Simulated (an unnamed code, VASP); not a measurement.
## Bi in VASP and in the unnamed code

INCAR

```
SYSTEM = Bi
PREC = Accurate ; ENCUT = 520
EDIFF = 1E-6 ; ISMEAR = -1
SIGMA = 0.1 ; LREAL = .False.
LASPH = .True. ; NELM = 100
ALGO = Normal ; ISIF = 2
LWAVE = .False. ; LCHARG = .False.
GGA = CA ; NBANDS = 14
```

The input KPOINTS:

```
regular mesh
0
Gamma
  13 13 13
  0 0 0
```

POSCAR

```
Bi
1.0
    0.0000000000      2.4533829460      2.4533829460
    2.4533829460      0.0000000000      2.4533829460
    2.4533829460      2.4533829460      0.0000000000
Bi
1
Direct
    0.0000000000      0.0000000000      0.0000000000
```

Input for the unnamed code:

```yaml
crystal:
  lattice:
    - [0.0, 2.453382946, 2.453382946]
    - [2.453382946, 0.0, 2.453382946]
    - [2.453382946, 2.453382946, 0.0]
  atoms:
    - { symbol: Bi, position: [0.0, 0.0, 0.0] }
hamiltonian:
  xc: lda
  pseudopotentials:
    kind: paw
    paw:
      Bi: "pseudopotentials/Bi.paw"
basis:
  ecutwfc: 420
  fft_grid_basis: typed
kpoints:
  mp_grid: { grid: [13, 13, 13], shift: [0, 0, 0] }
magnetization:
  spin_polarized: false
scf:
  occupations: { method: fermi_dirac, width: 0.1 }
  lower_state_search: "off"
output:
  stress: true
```

Alike in both runs: task single point; functional LDA; k mesh 13 × 13 × 13; occupations fermi-dirac, width 0.1 eV; no spin polarisation.

|  | VASP | unnamed code |
| --- | --- | --- |
| version | VASP 6.6.1 | unnamed code |
| potentials or method | VASP PAW LDA potentials, release 64 (Bi_d), cutoff 520 eV | plane waves (420 eV) with PAW, scalar-relativistic |
| valence electrons in the cell | 15 | 15 |

```csv
,VASP,unnamed code,unnamed code less VASP
pressure (GPa),0.2,0.0,-0.14
```

LDA's correlation is that of Perdew and Zunger in VASP and of Perdew and Wang (1992) in the unnamed code.

Neither program's run includes spin-orbit coupling.

Time and hardware:

|  | VASP | unnamed code |
| --- | --- | --- |
| wall time | not given | 0.56 s |
| run on | 1 core | 2 threads |
| processor | Intel Xeon Platinum 8488C (Sapphire Rapids) | AMD EPYC 9R45 (Zen 5) |
| launch command | `mpirun -np 1 vasp_std > vasp.out` | not recorded |

Each time is that of a single run on a shared host, so it is rough. A run may also have computed things that aren't shown. The unnamed code was a development build.
